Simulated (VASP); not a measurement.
Input of a VASP 6.6.1 run:

The input INCAR:

```
SYSTEM = PtSe2
ALGO     = Normal         ! electronic algorithm
DIPOL    = 0.5 0.5 0.500
EDIFF    = 1E-6           ! SCF threshold, eV
ENCUT    = 400            ! plane-wave cutoff, eV
GGA_COMPAT= .False.      
IDIPOL   = 3            
ISIF     = 2              ! what is computed and relaxed
ISMEAR   = 0              ! smearing method
LASPH    = .True.         ! aspherical terms in the spheres
LCHARG   = .False.        ! write CHGCAR
LDIPOL   = .True.       
LREAL    = .False.        ! projectors in reciprocal space
LWAVE    = .False.        ! write WAVECAR
NBANDS   = 18             ! bands
NELM     = 120            ! most SCF steps
NELMDL   = -8           
PREC     = Accurate       ! precision mode
SIGMA    = 0.01           ! smearing width, eV
```

KPOINTS

```
k-points
0
Gamma
  12 12 1
  0 0 0
```

POSCAR

```
PtSe2
1.0
    3.7270000000      0.0000000000      0.0000000000
   -1.8635000000      3.2276766799      0.0000000000
    0.0000000000      0.0000000000     20.6200000000
Se Pt
2 1
Direct
    0.6666666667      0.3333333333      0.4364694471
    0.3333333333      0.6666666667      0.5635305529
    0.0000000000      0.0000000000      0.5000000000
```

Potentials or basis: VASP PAW LDA potentials, release 64 (Se, Pt).

Run with:

```console
$ cat potpaw_LDA.64/Se/POTCAR potpaw_LDA.64/Pt/POTCAR > POTCAR
$ mpirun -np 1 vasp_std > vasp.out
```

(1) Predict the largest force.

(2) Predict the band gap on the k mesh.

Results:

(1) 0.549 eV/Å.

(2) 1.32 eV (least direct gap 1.55 eV).

Caveat: spin-orbit coupling is left out, which moves the levels of the heavy elements.

Timing: the LDA single point behind this (3 atoms in its input) took 65 s of wall time on one MPI rank of Intel Xeon 8481C. The host was shared with other jobs, which can slow a run.
